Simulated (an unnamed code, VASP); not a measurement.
**Two plane-wave programs on C**

```
C
1.0
     1.14695   -2.28557    0.00000
     1.14695    2.28557    0.00000
     0.00000    0.00000    8.70702
C
4
Cartesian
  1.1469 1.9046 6.5329
  1.1469 -0.3809 2.1741
  1.1469 -1.9046 2.1741
  1.1469 0.3809 6.5329
```

Change from the starting cell: normal strain along x -0.0700, normal strain along y +0.0700.

Alike in both runs: task single point; functional PBE; k mesh 18 × 18 × 6; occupations gaussian, width 0.15 eV; no spin polarisation.

|  | VASP | unnamed code |
| --- | --- | --- |
| version | VASP 6.6.1 | unnamed code |
| potentials or method | VASP PAW PBE potentials, release 64 (C) | scalar-relativistic, plane waves, PAW |
| plane-wave cutoff (eV) | 520 | 520 |
| valence electrons in the cell | 16 | 16 |

|  | VASP | unnamed code | unnamed code less VASP |
| --- | --- | --- | --- |
| gap on the k mesh at the Fermi level (eV) | 0.66 | 0.66 | +0.001 |
| least direct gap on the mesh (eV) | 0.66 | 0.66 | +0.001 |
| pressure (GPa) | 5.3 | 5.0 | -0.33 |
| traceless stress, the component that is largest in VASP (GPa) | 51.74 | 51.40 | -0.347 |
| rms of the force components (eV/Å) | 0.642 | 0.624 | -0.0181 |

Atom by atom the forces differ by 0.018 eV/Å (rms over components).

Cost of the runs:

- unnamed code: 15 s of wall time on 2 threads of an Arm Neoverse V1, started by `dft run input.yaml --threads 2 --pin off --max-ram 4096MiB --backend cpu --events-out ev --progress --plain --runs-dir out`.

Each run was timed once on a shared host, so it is rough. A run may also have computed things that aren't shown. The unnamed code was a development build.
